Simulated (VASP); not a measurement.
Set up this calculation in VASP 6.6.1, as the native input.

```yaml
Task: single point
Functional: PBE
Dispersion: D3(BJ)
Potentials_or_basis: VASP PAW PBE potentials, release 64 (In_d, Sb)
Cutoff: 400 eV
k_mesh: 6 × 6 × 1
Occupations: gaussian, width 0.05 eV
Spin: no spin polarisation
Dipole_correction: yes
Further_INCAR_settings: ALGO = Normal; EDIFF = 1e-06; NBANDS = 26; NELMDL = -8
```

The structure of InSb lies in POSCAR:

```
InSb
1.0
    4.6453220799      0.0000000000      0.0000000000
   -2.3226610400      4.0229669299      0.0000000000
    0.0000000000      0.0000000000     19.0491156800
In Sb
2 2
Direct
    0.3333333333      0.6666666667      0.2768925303
    1.0000000000      0.0000000000      0.5432858855
    0.6666666667      0.3333333333      0.2362314385
    0.6666666667      0.3333333333      0.5026247938
```

This cell differs from its parent crystal: layers slid over each other.

The input as run:

INCAR

```
SYSTEM = InSb
PREC = Accurate
ENCUT = 400
EDIFF = 1E-6
ISMEAR = 0
SIGMA = 0.05
LREAL = .False.
LASPH = .True.
NELM = 120
ALGO = Normal
ISIF = 2
LWAVE = .False.
LCHARG = .False.
LDIPOL = .True.
IDIPOL = 3
DIPOL = 0.5 0.5 0.390
GGA = PE
IVDW = 12
NBANDS = 26
GGA_COMPAT = .False.
NELMDL = -8
```

KPOINTS

```
regular mesh
0
Gamma
  6 6 1
  0 0 0
```

Potentials or basis: VASP PAW PBE potentials, release 64 (In_d, Sb).

The run is started by

```bash
$ cat potpaw_PBE.64/In_d/POTCAR potpaw_PBE.64/Sb/POTCAR > POTCAR
$ mpirun -np 1 vasp_std > vasp.out
```

It gave:

```json
{
 "Largest force": "0.129 eV/Å",
 "Band gap on the k mesh": "0.23 eV (least direct gap 0.25 eV)",
 "Dispersion energy per atom": "-0.181 eV"
}
```

Caveat: the cell differs from its parent crystal (layers slid over each other); semilocal functionals underestimate gaps, and a narrow one can read as zero; spin-orbit coupling is left out, which moves the levels of the heavy elements.

Wall time 2.3 min on 1 thread of Intel Xeon 8481C, on a shared host, peak memory 0.34 GiB.
